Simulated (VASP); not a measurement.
# Ga3SbAs2 (I-4m2) in VASP: single point with r2SCAN

Aim: the single point of Ga3SbAs2 with r2SCAN.

All numbers are computed with VASP 6.6.1; they aren't measurements. Logs are shortened: lines on timing, memory, paths and dates and some standing lists are left out, and cuts for length are marked.

## 1. The cell of the first run

The structure is tetragonal, space group I-4m2 (No. 119). The conventional cell has a = 4.121 Å, b = 4.121 Å, c = 17.455 Å, α = 90.00°, β = 90.00°, γ = 90.00°. As (site symmetry 2mm) has 4 Ga at 2.48 Å within 3.3 Å. Ga (site symmetry -4m2) has 4 As at 2.48 Å within 3.3 Å. Within 3.3 Å of Ga (site symmetry 2mm) lie 2 As at 2.48 Å and 2 Sb at 2.61 Å. Within 3.4 Å of Sb (site symmetry -4m2) lie 4 Ga at 2.61 Å.

## 2. Single point, r2SCAN

The input, POSCAR:

```
Ga3SbAs2
1.0
   -2.0606214411      2.0606214411      8.7275847538
    2.0606214411     -2.0606214411      8.7275847538
    2.0606214411      2.0606214411     -8.7275847538
As Ga Sb
2 3 1
Direct
    0.1707568464      0.1707568464      0.0000000000
    0.8292431536      0.8292431536      0.0000000000
    0.7500000000      0.2500000000      0.5000000000
    0.4086565803      0.9086565803      0.5000000000
    0.0913434197      0.5913434197      0.5000000000
    0.5000000000      0.5000000000      0.0000000000
```

The input, INCAR.step1:

```
SYSTEM = Ga3SbAs2
ALGO     = Normal         ! electronic algorithm
EDIFF    = 1E-4           ! SCF threshold, eV
ENCUT    = 520            ! plane-wave cutoff, eV
GGA      = PE             ! functional
ISMEAR   = -1             ! smearing method
LASPH    = .TRUE.         ! aspherical terms in the spheres
LCHARG   = .FALSE.        ! write CHGCAR
LREAL    = .FALSE.        ! projectors in reciprocal space
LWAVE    = .TRUE.         ! write WAVECAR
NBANDS   = 36             ! bands
NELM     = 60             ! most SCF steps
PREC     = Accurate       ! precision mode
SIGMA    = 0.02           ! smearing width, eV
```

The input, INCAR.step2:

```
SYSTEM = Ga3SbAs2
ALGO     = Normal         ! electronic algorithm
EDIFF    = 1E-6           ! SCF threshold, eV
ENCUT    = 520            ! plane-wave cutoff, eV
ISIF     = 2              ! what is computed and relaxed
ISMEAR   = -1             ! smearing method
ISTART   = 1            
LASPH    = .TRUE.         ! aspherical terms in the spheres
LCHARG   = .TRUE.         ! write CHGCAR
LELF     = .TRUE.         ! ELF
LMIXTAU  = .TRUE.       
LREAL    = .FALSE.        ! projectors in reciprocal space
LVHAR    = .TRUE.       
LWAVE    = .FALSE.        ! write WAVECAR
METAGGA  = R2SCAN         ! meta-GGA
NBANDS   = 36             ! bands
NELM     = 60             ! most SCF steps
PREC     = Accurate       ! precision mode
SIGMA    = 0.02           ! smearing width, eV
```

The input, KPOINTS:

```
k-points
0
G
  8 8 8
  0 0 0
```

Potentials or basis: VASP PAW PBE potentials, release 64 (As, Ga_d, Sb).

Launch:

```sh
> cat potpaw_PBE.64/As/POTCAR potpaw_PBE.64/Ga_d/POTCAR potpaw_PBE.64/Sb/POTCAR > POTCAR
> cp INCAR.step1 INCAR
> mpirun -np 1 vasp_std > vasp.out
> cp INCAR.step2 INCAR
> mpirun -np 1 vasp_std > vasp.out
```

OUTCAR:

```text
SYSTEM = Ga3SbAs2
   EDIFF = 1E-6
   ENCUT = 520
   ISIF = 2
   ISMEAR = -1
   ISTART = 1
   LASPH = .TRUE.
   LREAL = .FALSE.
   METAGGA = R2SCAN
   NELM = 60
   PREC = Accurate

 ion  position               nearest neighbor table
   1  0.171  0.171  0.000-   3 2.48   3 2.48   5 2.48   5 2.48
   2  0.829  0.829  0.000-   3 2.48   3 2.48   4 2.48   4 2.48
   3  0.750  0.250  0.500-   2 2.48   1 2.48   2 2.48   1 2.48
   4  0.409  0.909  0.500-   2 2.48   2 2.48   6 2.61   6 2.61
   5  0.091  0.591  0.500-   1 2.48   1 2.48   6 2.61   6 2.61
   6  0.500  0.500  0.000-   5 2.61   4 2.61   5 2.61   4 2.61

  LATTYP: Found a body centered tetragonal cell.
 ALAT       =     4.1212428822
 C/A-ratio  =     4.2354139289

  Lattice vectors:

 A1 = (  -2.0606214411,   2.0606214411,   8.7275847538)
 A2 = (   2.0606214411,  -2.0606214411,   8.7275847538)
 A3 = (   2.0606214411,   2.0606214411,  -8.7275847538)

Analysis of symmetry for initial positions (statically):
=====================================================================
 Subroutine PRICEL returns:
 Original cell was already a primitive cell.

 Routine SETGRP: Setting up the symmetry group for a
 body centered tetragonal supercell.

 Subroutine GETGRP returns: Found  8 space group operations
 (whereof  8 operations were pure point group operations)
 out of a pool of 16 trial point group operations.

The static configuration has the point symmetry D_2d.

Analysis of symmetry for dynamics (positions and initial velocities):
=====================================================================
 Subroutine PRICEL returns:
 Original cell was already a primitive cell.

 Routine SETGRP: Setting up the symmetry group for a
 body centered tetragonal supercell.

 Subroutine GETGRP returns: Found  8 space group operations
 (whereof  8 operations were pure point group operations)
 out of a pool of 16 trial point group operations.

The dynamic configuration has the point symmetry D_2d.

 Subroutine INISYM returns: Found  8 space group operations
 (whereof  8 operations are pure point group operations),
 and found     1 'primitive' translations

----------------------------------------------------------------------------------------

                                     Primitive cell

[... 91 lines left out ...]
   ICHARG =      0    charge: 1-file 2-atom 10-const
   ISPIN  =      1    spin polarized calculation?
   LNONCOLLINEAR =      F non collinear calculations
   LSORBIT =      F    spin-orbit coupling
   LASPH  =      T    aspherical Exc in radial PAW
   ENCUT  =  520.0 eV  38.22 Ry    6.18 a.u.  17.11 17.11 17.11*2*pi/ulx,y,z
   NELM   =     60;   NELMIN=  2; NELMDL=  0     # of ELM steps
   EDIFF  = 0.1E-05   stopping-criterion for ELM
   LREAL  =      F    real-space projection
   EDIFFG = 0.1E-04   stopping-criterion for IOM
   NSW    =      0    number of steps for IOM
   IBRION =     -1    ionic relax: 0-MD 1-quasi-New 2-CG
   NFREE  =      0    steps in history (QN), initial steepest desc. (CG)
   ISIF   =      2    stress and relaxation
   ISYM   =      2    0-nonsym 1-usesym 2-fastsym
   POTIM  = 0.5000    time-step for ionic-motion
   TEBEG  =    0.0;   TEEND  =   0.0 temperature during run
   PSTRESS=    0.0 pullay stress
   NELECT =      54.0000    total number of electrons
   NUPDOWN=      -1.0000    fix difference up-down
   EMIN   =  10.00;   EMAX   =-10.00  energy-range for DOS
   EFERMI =   0.00;   METHOD = LEGACY
   ISMEAR =    -1;   SIGMA  =   0.02  broadening in eV -4-tet -1-fermi 0-gaus
   EFERMI_NEDOS =   21; number of points for ismear=-14 and -15
   IALGO  =     38    algorithm
   IMIX   =      4    mixing-type and parameters
     AMIX     =   0.40;   BMIX     =  1.00
     AMIX_MAG =   1.60;   BMIX_MAG =  1.00
  volume/ion in A,a.u.               =      24.71       166.72
  Fermi-wavevector in a.u.,A,eV,Ry     =   1.169201  2.209470 18.599592  1.367031
  Thomas-Fermi vector in A             =   2.305677
   LORBIT       =      0    0 simple, 1 ext, 2 COOP (PROOUT), +10 PAW based schemes
   METAGGA = R2SCAN    functional components
   LHFCALC =     F    Hartree Fock is set to
   AEXX    =    0.0000 exact exchange contribution
   IVDW    =     0    specifies the selected vdW correction
   LEPSILON=     F    determine dielectric tensor
   LRPA    =     F    only Hartree local field effects (RPA)
 non-spin polarized calculation
  energy-cutoff  :      520.00
  volume of cell :      148.23
 maximum number of plane-waves:      4025
 NGX is ok and might be reduce to    70
   NGX = 35   NGY = 35   NGZ = 35

 number of electron      54.0000003 magnetization

 Free energy of the ion-electron system (eV)
  ---------------------------------------------------
  ext. energy  EPLUGINS =         0.00000000
  ---------------------------------------------------
  free energy    TOTEN  =       -91.53377085 eV

  energy without entropy =      -91.53377079  energy(sigma->0) =      -91.53377082

 E-fermi :   4.3473     XC(G=0): -10.0369

 val. band max:        4.1222793597   @ k =   0.0000   0.0000   0.0000
 cond. band min:       4.5564150607   @ k =   0.0000   0.0000   0.0000
 fundamental gap:      0.4341357009
 Fermi energy:         4.3473224434

 k-point     1 :       0.0000    0.0000    0.0000
  band No.  band energies     occupation
      1     -11.4404      2.00000
      2     -11.3579      2.00000
      3     -11.3579      2.00000
      4     -11.3423      2.00000
      5     -11.3144      2.00000
      6     -11.3012      2.00000
[... 925 lines left out ...]
     35      10.1749      0.00000
     36      10.9635      0.00000

 [... further k-points ...]
[... 5 lines left out ...]
  --------------------------------------------------------------------------------------
  -------------------------------------------------------------------------------------
  Total        0.0670137      0.0670137      0.0997046      0.0000000     -0.0000000      0.0000000
  in kB        0.7243084      0.7243084      1.0776434      0.0000000     -0.0000000      0.0000000
  external PRESSURE =       0.8420867 kB  Pullay stress =       0.0000000 kB

 VOLUME and BASIS-vectors are now :
 -----------------------------------------------------------------------------
  energy-cutoff  :      520.00
  volume of cell :      148.23
      direct lattice vectors                 reciprocal lattice vectors
    -2.060621441  2.060621441  8.727584754     0.000000000  0.242645248  0.057289618
     2.060621441 -2.060621441  8.727584754     0.242645248  0.000000000  0.057289618
     2.060621441  2.060621441 -8.727584754     0.242645248  0.242645248  0.000000000

 POSITION                                       TOTAL-FORCE (eV/Angst)
 -----------------------------------------------------------------------------------
      0.00000      0.00000      2.98059        -0.000000      0.000000     -0.001839
      0.00000      0.00000     14.47458        -0.000000      0.000000      0.001839
      0.00000      2.06062      4.36379        -0.000000      0.000000     -0.000000
      2.06062      0.00000      7.13317         0.000000     -0.000000     -0.007035
      2.06062      0.00000      1.59441         0.000000     -0.000000      0.007035
      0.00000      0.00000      8.72758        -0.000000      0.000000     -0.000000
 -----------------------------------------------------------------------------------
    total drift:                                0.000001     -0.000001      0.000000

  FREE ENERGIE OF THE ION-ELECTRON SYSTEM (eV)
  ---------------------------------------------------
  free  energy   TOTEN  =       -91.5337708483 eV

  energy  without entropy=      -91.5337707941  energy(sigma->0) =      -91.53377082
```

OSZICAR.step1:

```text
N       E                     dE             d eps       ncg     rms          rms(c)
DAV:   1     0.424812388015E+03    0.42481E+03   -0.24666E+04  4344   0.203E+03
DAV:   2     0.363211146441E+02   -0.38849E+03   -0.37532E+03  4592   0.511E+02
DAV:   3    -0.212331045604E+02   -0.57554E+02   -0.56376E+02  5076   0.149E+02
DAV:   4    -0.240037596878E+02   -0.27707E+01   -0.27544E+01  5040   0.331E+01
DAV:   5    -0.240748852715E+02   -0.71126E-01   -0.71016E-01  5324   0.526E+00    0.524E+00
DAV:   6    -0.237573629501E+02    0.31752E+00   -0.54683E-01  5828   0.892E+00    0.316E+00
DAV:   7    -0.237145144449E+02    0.42849E-01   -0.34387E-01  4868   0.291E+00    0.774E-01
DAV:   8    -0.237149455710E+02   -0.43113E-03   -0.59683E-02  5052   0.259E+00    0.199E-01
DAV:   9    -0.237161621467E+02   -0.12166E-02   -0.83476E-03  5472   0.105E+00    0.776E-02
DAV:  10    -0.237163288469E+02   -0.16670E-03   -0.92931E-04  5328   0.231E-01    0.420E-02
DAV:  11    -0.237165445436E+02   -0.21570E-03   -0.29779E-04  4052   0.912E-02    0.108E-02
DAV:  12    -0.237165546464E+02   -0.10103E-04   -0.25206E-05  2716   0.568E-02
   1 F= -.23716555E+02 E0= -.23716474E+02  d E =-.161635E-03
```

Run time: 1.6 h. Hardware: 1 thread of Intel Xeon 6975P-C (Granite Rapids), shared host; peak memory 0.96 GiB.

Results:

```yaml
Free_energy: -91.5338 eV
Pressure: 0.1 GPa
Largest_force: 0.007 eV/Å
Band_gap_on_the_k_mesh: 0.43 eV
```

Forces in eV/Å, atoms in the order of the input:
```
As   0.000  0.000 -0.002
As   0.000  0.000  0.002
Ga   0.000  0.000  0.000
Ga   0.000  0.000 -0.007
Ga   0.000  0.000  0.007
Sb   0.000  0.000  0.000
```

Caveat: semilocal functionals underestimate gaps, and a narrow one can read as zero; the PAW data sets were made with another functional, which shifts forces and pressure a little; spin-orbit coupling is left out, which moves the levels of the heavy elements.
